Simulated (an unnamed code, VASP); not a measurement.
GaSb: VASP beside the unnamed code

The input INCAR:

```
SYSTEM = GaSb
ALGO     = Normal         ! electronic algorithm
EDIFF    = 1E-7           ! SCF threshold, eV
ENCUT    = 520            ! plane-wave cutoff, eV
GGA      = PE             ! functional
ISIF     = 2              ! what is computed and relaxed
ISMEAR   = 0              ! smearing method
LASPH    = .TRUE.         ! aspherical terms in the spheres
LCHARG   = .FALSE.        ! write CHGCAR
LREAL    = .FALSE.        ! projectors in reciprocal space
LWAVE    = .FALSE.        ! write WAVECAR
NBANDS   = 16             ! bands
NELM     = 100            ! most SCF steps
PREC     = Accurate       ! precision mode
SIGMA    = 0.15           ! smearing width, eV
```

The input KPOINTS:

```
k-points
0
G
  14 14 14
  0 0 0
```

POSCAR

```
GaSb
1.0
    0.0000000000      2.9579647941      3.1202160275
    3.1202160275      0.0000000000      3.1202160275
    3.1202160275      2.9579647941      0.0000000000
Ga Sb
1 1
Direct
    0.0000000000      0.0000000000      0.0000000000
    0.7500000000      0.7500000000      0.7500000000
```

Input for the unnamed code:

```yaml
crystal:
  lattice:
    - [0.0, 2.9579647941, 3.1202160275]
    - [3.1202160275, 0.0, 3.1202160275]
    - [3.1202160275, 2.9579647941, 0.0]
  atoms:
    - { symbol: Ga, position: [0.0, 0.0, 0.0] }
    - { symbol: Sb, position: [0.75, 0.75, 0.75] }
basis:
  ecutwfc: 420
kpoints:
  mp_grid: { grid: [14, 14, 14] }
hamiltonian:
  xc: pbe
  pseudopotentials: { kind: paw, paw: { folder: soft_1 } }
scf:
  occupations: { method: gaussian, width: 0.15 }
output:
  forces: true
  stress: true
  eigenvalues: true
```

Alike in both runs: task single point; functional PBE; k mesh 14 × 14 × 14; occupations gaussian, width 0.15 eV; no spin polarisation.

```csv
,VASP,unnamed code
version,VASP 6.6.1,unnamed code
potentials or method,"VASP PAW PBE potentials, release 64 (Ga_d, Sb)","scalar-relativistic, plane waves, PAW"
plane-wave cutoff (eV),520,420
valence electrons in the cell,18,28
```

The unnamed code gave:

* gap on the k mesh at the Fermi level (eV): 0.18
* least direct gap on the mesh (eV): 0.21
* pressure (GPa): 2.0
* traceless stress, the component that is largest in VASP (GPa): 1.35

**Question.** Which values does VASP return?

**Answer.** gap on the k mesh at the Fermi level (eV): 0.18; least direct gap on the mesh (eV): 0.21; pressure (GPa): 2.1; traceless stress, the component that is largest in VASP (GPa): 1.35.

VASP's potentials hold 18 valence electrons a cell and the unnamed code's 28, so a difference there can come from the potentials and not from the codes.

Neither program's run includes spin-orbit coupling.

Run times:

- unnamed code: 9.6 s of wall time on 1 thread of an Intel Xeon 6975P-C (Granite Rapids), started by `dft run input.yaml --threads 1 --pin off --max-ram 2048MiB --backend cpu --events-out ev --progress --plain --runs-dir out`.

Each time is that of a single run on a host shared with other jobs, which can slow it. A time includes anything else that the run computed. The unnamed code was a development build.
